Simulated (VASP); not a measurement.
The system is ZrTa2N4.

```
Zr Ta N
1.0
     4.44000    0.00000    0.00000
     0.00000    4.44000    0.00000
     0.00000    0.00000    4.44000
Zr Ta N
1 2 4
Cartesian
  2.2200 2.2200 0.0000
  0.0000 2.2200 2.2200
  2.2200 0.0000 2.2200
  2.2200 2.2200 2.2200
  0.0000 0.0000 2.2200
  0.0000 2.2200 0.0000
  2.2200 0.0000 0.0000
```

* Program: VASP 6.6.1
* Task: relaxation of cell and atoms
* Functional: PBE
* Potentials or basis: VASP PAW PBE potentials, release 64 (Zr_sv, Ta_pv, N)
* Cutoff: 600 eV
* k mesh: 3 × 3 × 3
* Occupations: gaussian, width 0.15 eV
* Spin: no spin polarisation

At the start: pressure -13.2 GPa; volume 12.50 Å³/atom.

Question: How do energy, volume and symmetry change on relaxing?

Answer: Over 7 steps the energy falls by 33.0 meV/atom and the volume is 11.85 Å³/atom (-5.2 %); space group P4/mmm (No. 123, to 0.1 Å) before and after.

The path:
```
step  energy change (eV)  largest force (eV/Å)  pressure (GPa)  volume (Å³)
   1              0.0000                0.0000          -13.21        87.53
   2              0.6478                0.0000           36.41        75.07
   3             -0.2258                0.0000            0.01        83.05
   4             -0.2261                0.0000            0.50        82.91
   5             -0.2261                0.0000            0.81        82.82
   6             -0.2282                0.0000            0.11        83.10
   7             -0.2308                0.0000            0.38        82.98
```

Final structure:
```
Zr Ta N
1.0
     4.39136    0.00000    0.00000
     0.00000    4.39136    0.00000
     0.00000    0.00000    4.30306
Zr Ta N
1 2 4
Direct
  0.50000 0.50000 0.00000
  0.00000 0.50000 0.50000
  0.50000 0.00000 0.50000
  0.50000 0.50000 0.50000
  0.00000 0.00000 0.50000
  0.00000 0.50000 0.00000
  0.50000 0.00000 0.00000
```

Caveat: the k points lie up to 0.49 Å⁻¹ apart in the final cell, too coarse for converged energies and pressures of a metal.

Run time: the PBE cell relaxation behind this (7 atoms in its input) took 1.9 min of wall time on one MPI rank of Intel Xeon (Emerald Rapids). Launch command: `mpirun -np 1 vasp_std > vasp.out`. The host was shared with other jobs.
